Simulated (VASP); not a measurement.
A run of VASP 6.6.1 is set up as follows.

Contents of INCAR:

```
PREC = Accurate ; ENCUT = 500
EDIFF = 1E-6 ; ISMEAR = -1
SIGMA = 0.1 ; LREAL = F
LASPH = T ; NELM = 120
ALGO = Normal ; ISIF = 2
LWAVE = F ; LCHARG = T
GGA = CA ; LELF = T
LVHAR = T ; NBANDS = 15
GGA_COMPAT = F
```

File KPOINTS:

```
regular mesh
0
Gamma
  4 5 5
```

POSCAR

```
TiSi
1.0
    3.7989490000      0.0000000000      0.0000000000
    0.0000000000      1.8066970000      2.1394810000
    0.0000000000     -1.8066970000      2.1394810000
Ti Si
1 1
Direct
    0.0055342604      0.0186982905      0.0311745762
    0.5041692694      0.5415254854      0.5539311289
```

Potentials or basis: VASP PAW LDA potentials, release 64 (Ti_sv, Si).

The run is started by

```bash
$ cat potpaw_LDA.64/Ti_sv/POTCAR potpaw_LDA.64/Si/POTCAR > POTCAR
$ mpirun -np 1 vasp_std > vasp.out
```

(1) Estimate the pressure.

(2) What does it give for the largest force?

Answers

(1) -7.4 GPa.

(2) 0.066 eV/Å.

Caveat: the k points lie up to 0.46 Å⁻¹ apart, too coarse for converged energies and pressures of a metal.

Time and hardware: the LDA single point behind this (2 atoms in its input) took 14 s (wall time) on one MPI rank of Intel Xeon 8259CL. The host was shared with other jobs, which can slow a run.
